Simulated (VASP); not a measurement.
# In2O3 (R-3c) in VASP: notebook

In2O3 is run at these levels: LDA; tasks: relaxation of shape and atoms at fixed volume, single point.

Program: VASP 6.6.1. These are calculated values, not measurements. Logs are shortened: lines on timing, memory, paths and dates and some standing lists are left out, and cuts for length are marked.

**1. The cell of the first run**

It takes space group R-3c (No. 167, trigonal). Conventional cell: a = 5.407 Å, b = 5.407 Å, c = 14.227 Å, α = 90.00°, β = 90.00°, γ = 120.00°. Within 2.8 Å of In (site symmetry 3) lie 6 O at 2.09 to 2.21 Å. Within 2.9 Å of O (site symmetry 2) lie 4 In at 2.09 to 2.21 Å and 4 O at 2.77 to 2.88 Å.

**2. Relaxation of shape and atoms at fixed volume, LDA (12.01 Å³/atom)**

Input file INCAR:

```
PREC = Accurate
ENCUT = 600
EDIFF = 1E-7
ISMEAR = 0
SIGMA = 0.02
LREAL = F
LASPH = T
NELM = 60
ALGO = Normal
ISIF = 4
LWAVE = F
LCHARG = F
IBRION = 2
NSW = 50
EDIFFG = -0.01
```

Input file KPOINTS:

```
regular mesh
0
Gamma
  6 6 6
```

Input file POSCAR:

```
In2O3
1.0
    2.7033059669      1.5607544277      4.7423218767
   -2.7033059669      1.5607544277      4.7423218767
    0.0000000000     -3.1215088554      4.7423218767
In O
4 6
Direct
    0.3576778375      0.3576778375      0.3576778375
    0.1423221625      0.1423221625      0.1423221625
    0.6423221625      0.6423221625      0.6423221625
    0.8576778375      0.8576778375      0.8576778375
    0.5455327439      0.9544672561      0.2500000000
    0.2500000000      0.5455327439      0.9544672561
    0.9544672561      0.2500000000      0.5455327439
    0.4544672561      0.0455327439      0.7500000000
    0.7500000000      0.4544672561      0.0455327439
    0.0455327439      0.7500000000      0.4544672561
```

Potentials or basis: VASP PAW LDA potentials, release 64 (In_d, O).

Command:

```
$ cat potpaw_LDA.64/In_d/POTCAR potpaw_LDA.64/O/POTCAR > POTCAR
$ mpirun -np 1 vasp_std > vasp.out
```

OUTCAR:

```text
PREC = Accurate
   ENCUT = 600
   EDIFF = 1E-7
   ISMEAR = 0
   LREAL = F
   LASPH = T
   NELM = 60
   ISIF = 4
   IBRION = 2
   NSW = 50
   EDIFFG = -0.01

 ion  position               nearest neighbor table
   1  0.358  0.358  0.358-  10 2.09   8 2.09   9 2.09   5 2.21   7 2.21   6 2.21   2 3.06   3 3.20
                             3 3.20   3 3.20   2 3.54   2 3.54   2 3.54   4 3.92   4 3.92   4 3.92
   2  0.142  0.142  0.142-   9 2.09   8 2.09  10 2.09   5 2.21   6 2.21   7 2.21   1 3.06   4 3.20
                             4 3.20   4 3.20   1 3.54   1 3.54   1 3.54   3 3.92   3 3.92   3 3.92
   3  0.642  0.642  0.642-   7 2.09   5 2.09   6 2.09   8 2.21  10 2.21   9 2.21   4 3.06   1 3.20
                             1 3.20   1 3.20   4 3.54   4 3.54   4 3.54   2 3.92   2 3.92   2 3.92
   4  0.858  0.858  0.858-   6 2.09   5 2.09   7 2.09   8 2.21   9 2.21  10 2.21   3 3.06   2 3.20
                             2 3.20   2 3.20   3 3.54   3 3.54   3 3.54   1 3.92   1 3.92   1 3.92
   5  0.546  0.954  0.250-   3 2.09   4 2.09   1 2.21   2 2.21
   6  0.250  0.546  0.954-   4 2.09   3 2.09   2 2.21   1 2.21
   7  0.954  0.250  0.546-   3 2.09   4 2.09   1 2.21   2 2.21
   8  0.454  0.046  0.750-   1 2.09   2 2.09   3 2.21   4 2.21
   9  0.750  0.454  0.046-   2 2.09   1 2.09   4 2.21   3 2.21
  10  0.046  0.750  0.454-   1 2.09   2 2.09   3 2.21   4 2.21

  LATTYP: Found a trigonal (rhomboedric) cell.
 ALAT       =     5.6774496313
 COS(alpha) =     0.5465662716

  Lattice vectors:

 A1 = (   2.7033059669,   1.5607544277,   4.7423218767)
 A2 = (  -2.7033059669,   1.5607544277,   4.7423218767)
 A3 = (   0.0000000000,  -3.1215088554,   4.7423218767)

Analysis of symmetry for initial positions (statically):
=====================================================================
 Subroutine PRICEL returns:
 Original cell was already a primitive cell.

 Routine SETGRP: Setting up the symmetry group for a
 trigonal (rhombohedral) supercell.

 Subroutine GETGRP returns: Found 12 space group operations
 (whereof  6 operations were pure point group operations)
 out of a pool of 12 trial point group operations.

The static configuration has the point symmetry S_6 .
 The point group associated with its full space group is D_3d.

Analysis of symmetry for dynamics (positions and initial velocities):
=====================================================================
 Subroutine PRICEL returns:
 Original cell was already a primitive cell.

 Routine SETGRP: Setting up the symmetry group for a
 trigonal (rhombohedral) supercell.

 Subroutine GETGRP returns: Found 12 space group operations
 (whereof  6 operations were pure point group operations)
 out of a pool of 12 trial point group operations.

The dynamic configuration has the point symmetry S_6 .
 The point group associated with its full space group is D_3d.

 Subroutine INISYM returns: Found 12 space group operations
 (whereof  6 operations are pure point group operations),
 and found     1 'primitive' translations

----------------------------------------------------------------------------------------

                                     Primitive cell

  volume of cell :     120.0527

  direct lattice vectors                    reciprocal lattice vectors
     2.703305967  1.560754428  4.742321877     0.184958716  0.106785964  0.070289057
    -2.703305967  1.560754428  4.742321877    -0.184958716  0.106785964  0.070289057
     0.000000000 -3.121508855  4.742321877     0.000000000 -0.213571929  0.070289057

  length of vectors
     5.677449631  5.677449631  5.677449631     0.224841100  0.224841100  0.224841100

  position of ions in fractional coordinates (direct lattice)
     0.357677837  0.357677837  0.357677837
     0.142322163  0.142322163  0.142322163
     0.642322163  0.642322163  0.642322163
     0.857677837  0.857677837  0.857677837
     0.545532744  0.954467256  0.250000000
     0.250000000  0.545532744  0.954467256
     0.954467256  0.250000000  0.545532744
     0.454467256  0.045532744  0.750000000
     0.750000000  0.454467256  0.045532744
     0.045532744  0.750000000  0.454467256

  ion indices of the primitive-cell ions
   primitive index   ion index
                 1           1
                 2           2
                 3           3
                 4           4
                 5           5
                 6           6
                 7           7
                 8           8
                 9           9
                10          10

----------------------------------------------------------------------------------------

 KPOINTS: regular mesh

Automatic generation of k-mesh.
 Grid dimensions read from file:
 generate k-points for:    6    6    6

 Generating k-lattice:

  Cartesian coordinates                     Fractional coordinates (reciprocal lattice)
     0.030826453  0.017797661  0.011714843     0.166666667  0.000000000  0.000000000
[... 34 lines left out ...]
 SYSTEM =  unknown system
   PREC   = accura    normal or accurate (medium, high low for compatibility)
   ISTART =      0    job   : 0-new  1-cont  2-samecut
   ICHARG =      2    charge: 1-file 2-atom 10-const
   ISPIN  =      1    spin polarized calculation?
   LNONCOLLINEAR =      F non collinear calculations
   LSORBIT =      F    spin-orbit coupling
   LASPH  =      T    aspherical Exc in radial PAW
   ENCUT  =  600.0 eV  44.10 Ry    6.64 a.u.  11.34 11.34 11.34*2*pi/ulx,y,z
   NELM   =     60;   NELMIN=  2; NELMDL= -5     # of ELM steps
   EDIFF  = 0.1E-06   stopping-criterion for ELM
   LREAL  =      F    real-space projection
   EDIFFG = -.1E-01   stopping-criterion for IOM
   NSW    =     50    number of steps for IOM
   IBRION =      2    ionic relax: 0-MD 1-quasi-New 2-CG
   NFREE  =      1    steps in history (QN), initial steepest desc. (CG)
   ISIF   =      4    stress and relaxation
   ISYM   =      2    0-nonsym 1-usesym 2-fastsym
   POTIM  = 0.5000    time-step for ionic-motion
   TEBEG  =    0.0;   TEEND  =   0.0 temperature during run
   PSTRESS=    0.0 pullay stress
   NELECT =      88.0000    total number of electrons
   NUPDOWN=      -1.0000    fix difference up-down
   EMIN   =  10.00;   EMAX   =-10.00  energy-range for DOS
   EFERMI =   0.00;   METHOD = LEGACY
   ISMEAR =     0;   SIGMA  =   0.02  broadening in eV -4-tet -1-fermi 0-gaus
   EFERMI_NEDOS =   21; number of points for ismear=-14 and -15
   IALGO  =     38    algorithm
   IMIX   =      4    mixing-type and parameters
     AMIX     =   0.40;   BMIX     =  1.00
     AMIX_MAG =   1.60;   BMIX_MAG =  1.00
  volume/ion in A,a.u.               =      12.01        81.02
  Fermi-wavevector in a.u.,A,eV,Ry     =   1.476086  2.789398 29.644786  2.178830
  Thomas-Fermi vector in A             =   2.590656
   LORBIT       =      0    0 simple, 1 ext, 2 COOP (PROOUT), +10 PAW based schemes
   GGA     = CA    functional components
   LHFCALC =     F    Hartree Fock is set to
   AEXX    =    0.0000 exact exchange contribution
   IVDW    =     0    specifies the selected vdW correction
   LEPSILON=     F    determine dielectric tensor
   LRPA    =     F    only Hartree local field effects (RPA)
 conjugate gradient relaxation of ions
 non-spin polarized calculation
 Gauss-broadening in eV      SIGMA  =   0.02
  energy-cutoff  :      600.00
  volume of cell :      120.05
 maximum number of plane-waves:      4026
 NGX is ok and might be reduce to    48
   NGX = 23   NGY = 23   NGZ = 23

--------------------------------------- Ionic step        1  -------------------------------------------

 number of electron      87.9999991 magnetization

 Free energy of the ion-electron system (eV)
  ---------------------------------------------------
  ext. energy  EPLUGINS =         0.00000000
  ---------------------------------------------------
  free energy    TOTEN  =       -63.58460785 eV

  energy without entropy =      -63.58460785  energy(sigma->0) =      -63.58460785

------------------------ aborting loop because EDIFF is reached ----------------------------------------

  FORCE on cell =-STRESS in cart. coord.  units (eV):
  Direction    XX          YY          ZZ          XY          YZ          ZX
  --------------------------------------------------------------------------------------
  -------------------------------------------------------------------------------------
  Total        5.3640638      5.3640638      4.5383681     -0.0000000      0.0000000     -0.0000000
  in kB       71.5867195     71.5867195     60.5673036     -0.0000000      0.0000000     -0.0000000
  external PRESSURE =      67.9135809 kB  Pullay stress =       0.0000000 kB
[... 205 lines left out ...]
  energy  without entropy=      -63.5901719540  energy(sigma->0) =      -63.59017195

--------------------------------------- Ionic step        6  -------------------------------------------

 number of electron      87.9999990 magnetization

 Free energy of the ion-electron system (eV)
  ---------------------------------------------------
  ext. energy  EPLUGINS =         0.00000000
  ---------------------------------------------------
  free energy    TOTEN  =       -63.59020265 eV

  energy without entropy =      -63.59020265  energy(sigma->0) =      -63.59020265

 E-fermi :   6.0853     XC(G=0): -12.0252

 val. band max:        5.9436181746   @ k =   0.3333   0.0000   0.0000
 cond. band min:       7.4326364789   @ k =   0.0000   0.0000   0.0000
 fundamental gap:      1.4890183043
 Fermi energy:         6.0852874170

 k-point     1 :       0.0000    0.0000    0.0000
  band No.  band energies     occupation
      1     -11.8348      2.00000
      2     -10.7841      2.00000
      3     -10.7841      2.00000
      4     -10.5375      2.00000
      5     -10.5375      2.00000
      6     -10.4150      2.00000
[... 1309 lines left out ...]
     51      14.8857      0.00000
     52      15.6194      0.00000

 [... further k-points ...]

------------------------ aborting loop because EDIFF is reached ----------------------------------------

  FORCE on cell =-STRESS in cart. coord.  units (eV):
  Direction    XX          YY          ZZ          XY          YZ          ZX
  --------------------------------------------------------------------------------------
  -------------------------------------------------------------------------------------
  Total        4.7142935      4.7142935      4.7476199     -0.0000000      0.0000000      0.0000000
  in kB       62.9151369     62.9151369     63.3598978     -0.0000000      0.0000000      0.0000000
  external PRESSURE =      63.0633905 kB  Pullay stress =       0.0000000 kB
[... 25 lines left out ...]
  FREE ENERGIE OF THE ION-ELECTRON SYSTEM (eV)
  ---------------------------------------------------
  free  energy   TOTEN  =       -63.5902026522 eV

  energy  without entropy=      -63.5902026522  energy(sigma->0) =      -63.59020265

 reached required accuracy - stopping structural energy minimisation
```

It took 15 min on 1 thread of Intel Xeon Platinum 8259CL at 2.50GHz (Skylake/Cascade Lake), shared host; peak memory 0.37 GiB.

Results:

```
Free energy                  : -63.5902 eV
Energy gained by relaxing    : 0.6 meV/atom
Ionic steps                  : 6
Pressure after relaxing      : 6.3 GPa
Largest force after relaxing : 0.009 eV/Å
Band gap on the k mesh       : 1.49 eV (least direct gap 1.51 eV)
```

Forces in eV/Å, atoms in the order of the input:
```
In   0.000  0.000  0.007
In   0.000  0.000 -0.007
In   0.000  0.000 -0.007
In   0.000  0.000  0.007
O    0.009  0.000  0.000
O   -0.004  0.008  0.000
O   -0.004 -0.008  0.000
O   -0.009  0.000  0.000
O    0.004 -0.008  0.000
O    0.004  0.008  0.000
```

The path:
```
step  energy change (eV)  largest force (eV/Å)  pressure (GPa)  volume (Å³)
   1              0.0000                0.0788            6.79       120.05
   2             -0.0028                0.0635            6.64       120.05
   3             -0.0051                0.0335            6.36       120.05
   4             -0.0055                0.0168            6.32       120.05
   5             -0.0056                0.0154            6.31       120.05
   6             -0.0056                0.0090            6.31       120.05
```

Final structure:
```
In O
1.0
     2.71384    1.56683    4.70559
    -2.71384    1.56683    4.70559
     0.00000   -3.13367    4.70559
In O
4 6
Direct
  0.35874 0.35874 0.35874
  0.14126 0.14126 0.14126
  0.64126 0.64126 0.64126
  0.85874 0.85874 0.85874
  0.54473 0.95527 0.25000
  0.25000 0.54473 0.95527
  0.95527 0.25000 0.54473
  0.45527 0.04473 0.75000
  0.75000 0.45527 0.04473
  0.04473 0.75000 0.45527
```

Levels at points of the mesh, in eV from the valence-band top:
| k point | band 40 | band 41 | band 42 | band 43 | band 44 | band 45 | band 46 | band 47 | band 48 | band 49 |
| --- | --- | --- | --- | --- | --- | --- | --- | --- | --- | --- |
| (0.00, 0.00, 0.00) | -0.43 | -0.30 | -0.30 | -0.02 | -0.02 | 1.49 | 5.48 | 6.53 | 7.25 | 9.51 |
| (0.50, 0.00, 0.00) | -1.06 | -0.73 | -0.73 | -0.07 | -0.07 | 5.16 | 5.16 | 6.07 | 6.07 | 8.46 |
| (0.50, 0.50, 0.00) | -0.98 | -0.62 | -0.33 | -0.08 | -0.04 | 5.50 | 5.66 | 6.52 | 6.75 | 7.46 |
| (0.50, 0.50, 0.50) | -1.20 | -0.22 | -0.22 | -0.22 | -0.22 | 4.59 | 4.59 | 7.47 | 7.47 | 8.24 |

Caveat: spin-orbit coupling is left out, which moves the levels of the heavy elements.

**3. Single point, LDA (10.89 Å³/atom)**

This run uses another cell than the first one, of 10.89 Å³/atom.

Input file INCAR:

```
SYSTEM = In2O3
ALGO = Normal
EDIFF = 1E-6
ENCUT = 520
ISIF = 2
ISMEAR = 0
LASPH = .TRUE.
LCHARG = .FALSE.
LREAL = .FALSE.
LWAVE = .FALSE.
NBANDS = 55
NELM = 80
PREC = Accurate
SIGMA = 0.02
```

Input file KPOINTS:

```
k-points
0
G
  6 6 6
  0 0 0
```

Input file POSCAR:

```
In2O3
1.0
    2.6696360057      1.5413150665      4.4115201719
   -2.6696360057      1.5413150665      4.4115201719
    0.0000000000     -3.0826301330      4.4115201719
In O
4 6
Direct
    0.3635017110      0.3635017110      0.3635017110
    0.1364982890      0.1364982890      0.1364982890
    0.6364982890      0.6364982890      0.6364982890
    0.8635017110      0.8635017110      0.8635017110
    0.5414953130      0.9585046870      0.2500000000
    0.2500000000      0.5414953130      0.9585046870
    0.9585046870      0.2500000000      0.5414953130
    0.4585046870      0.0414953130      0.7500000000
    0.7500000000      0.4585046870      0.0414953130
    0.0414953130      0.7500000000      0.4585046870
```

Potentials or basis: VASP PAW LDA potentials, release 64 (In_d, O).

Command:

```
$ cat potpaw_LDA.64/In_d/POTCAR potpaw_LDA.64/O/POTCAR > POTCAR
$ mpirun -np 1 vasp_std > vasp.out
```

It took 5.6 min on 1 thread of Intel Xeon 8259CL, shared host; peak memory 0.28 GiB.

Results (log left out):

```yaml
Free_energy: -62.3687 eV
Pressure: 29.3 GPa
Largest_force: 0.010 eV/Å
Band_gap_on_the_k_mesh: 1.94 eV (least direct gap 1.95 eV)
```

Forces in eV/Å, atoms in the order of the input:
```
In   0.000  0.000  0.010
In   0.000  0.000 -0.010
In   0.000  0.000 -0.010
In   0.000  0.000  0.010
O   -0.006  0.000  0.000
O    0.003 -0.005  0.000
O    0.003  0.005  0.000
O    0.006  0.000  0.000
O   -0.003  0.005  0.000
O   -0.003 -0.005  0.000
```

Stress tensor (GPa, compression positive):
```
29.38  0.00  0.00
 0.00 29.38  0.00
 0.00  0.00 29.07
```

Levels at points of the mesh, in eV from the valence-band top:
```
           k point  band 40  band 41  band 42  band 43  band 44  band 45  band 46  band 47  band 48  band 49
(0.00, 0.00, 0.00)    -0.46    -0.33    -0.33    -0.01    -0.01     1.94     5.63     7.10     7.38     9.76
(0.50, 0.00, 0.00)    -1.16    -0.64    -0.64    -0.07    -0.07     5.46     5.46     6.75     6.75     8.79
(0.50, 0.50, 0.00)    -1.19    -0.76    -0.32    -0.08    -0.03     5.82     6.33     6.35     7.47     7.96
(0.50, 0.50, 0.50)    -1.36    -0.26    -0.26    -0.26    -0.26     4.95     4.95     8.02     8.02     8.83
```

Caveat: the cell stands under pressure; spin-orbit coupling is left out, which moves the levels of the heavy elements. A k mesh can miss the band edges.

**4. Single point, LDA (11.26 Å³/atom)**

This run uses another cell than the first one, of 11.26 Å³/atom.

Input file INCAR:

```
PREC = Accurate
ENCUT = 520
EDIFF = 1E-7
ISMEAR = 0
SIGMA = 0.02
LREAL = F
LASPH = T
NELM = 100
ALGO = Normal
ISIF = 2
LWAVE = F
LCHARG = T
GGA = CA
LELF = T
LVHAR = T
NBANDS = 55
```

Input file KPOINTS:

```
regular mesh
0
Gamma
  6 6 6
```

Input file POSCAR:

```
In2O3
1.0
    2.6812081013      1.5479962190      4.5226194465
   -2.6812081013      1.5479962190      4.5226194465
    0.0000000000     -3.0959924381      4.5226194465
In O
4 6
Direct
    0.3614634239      0.3614634239      0.3614634239
    0.1385365761      0.1385365761      0.1385365761
    0.6385365761      0.6385365761      0.6385365761
    0.8614634239      0.8614634239      0.8614634239
    0.5429348721      0.9570651279      0.2500000000
    0.2500000000      0.5429348721      0.9570651279
    0.9570651279      0.2500000000      0.5429348721
    0.4570651279      0.0429348721      0.7500000000
    0.7500000000      0.4570651279      0.0429348721
    0.0429348721      0.7500000000      0.4570651279
```

Command:

```
$ cat potpaw_LDA.64/In_d/POTCAR potpaw_LDA.64/O/POTCAR > POTCAR
$ mpirun -np 1 vasp_std > vasp.out
```

Run time: 8.5 min. Hardware: 1 thread of Intel Xeon 8259CL, shared host; peak memory 0.3 GiB.

It converged, with:

```yaml
Free_energy: -62.9492 eV
Pressure: 20.8 GPa
Largest_force: 0.006 eV/Å
Band_gap_on_the_k_mesh: 1.82 eV (least direct gap 1.83 eV)
```

Forces in eV/Å, atoms in the order of the input:
```
In   0.000  0.000  0.006
In   0.000  0.000 -0.006
In   0.000  0.000 -0.006
In   0.000  0.000  0.006
O   -0.006  0.000  0.000
O    0.003 -0.005  0.000
O    0.003  0.005  0.000
O    0.006  0.000  0.000
O   -0.003  0.005  0.000
O   -0.003 -0.005  0.000
```

Stress tensor (GPa, compression positive):
```
20.88  0.00  0.00
 0.00 20.88  0.00
 0.00  0.00 20.61
```

Levels at points of the mesh, in eV from the valence-band top:
```tsv
k point	band 41	band 42	band 43	band 44	band 45	band 46	band 47	band 48
(0.00, 0.00, 0.00)	-0.33	-0.33	-0.01	-0.01	1.82	5.60	7.09	7.24
(0.50, 0.00, 0.00)	-0.69	-0.69	-0.07	-0.07	5.43	5.43	6.51	6.51
(0.50, 0.50, 0.00)	-0.71	-0.32	-0.07	-0.04	5.84	6.04	6.50	7.24
(0.50, 0.50, 0.50)	-0.24	-0.24	-0.24	-0.24	4.87	4.87	7.91	7.91
```

Caveat: the cell stands under pressure; spin-orbit coupling is left out, which moves the levels of the heavy elements.

**5. Overview**

| task | cell | cutoff (eV) | gap on the mesh (eV) | pressure (GPa) | largest force (eV/Å) |
| --- | --- | --- | --- | --- | --- |
| relaxation of shape and atoms at fixed volume | relaxed from a = 5.677 Å, angles 56.9°, 10 atoms, atomic positions A | 600 | 1.49 | 6.3 | 0.01 |
| single point | a = 5.382 Å, angles 59.5°, 10 atoms, atomic positions B | 520 | 1.94 | 29.3 | 0.01 |
| single point | a = 5.481 Å, angles 58.6°, 10 atoms, atomic positions C | 520 | 1.82 | 20.8 | 0.01 |

Alike in all rows: level LDA; potentials or basis VASP PAW LDA potentials, release 64 (In_d, O); no spin polarisation; k mesh 6 × 6 × 6; smearing gaussian 0.02 eV.

Caveats: spin-orbit coupling is left out, which moves the levels of the heavy elements; the cell stands under pressure (at least some runs).

Total energies depend on the potentials used, so only differences within one code and one set of settings carry meaning.
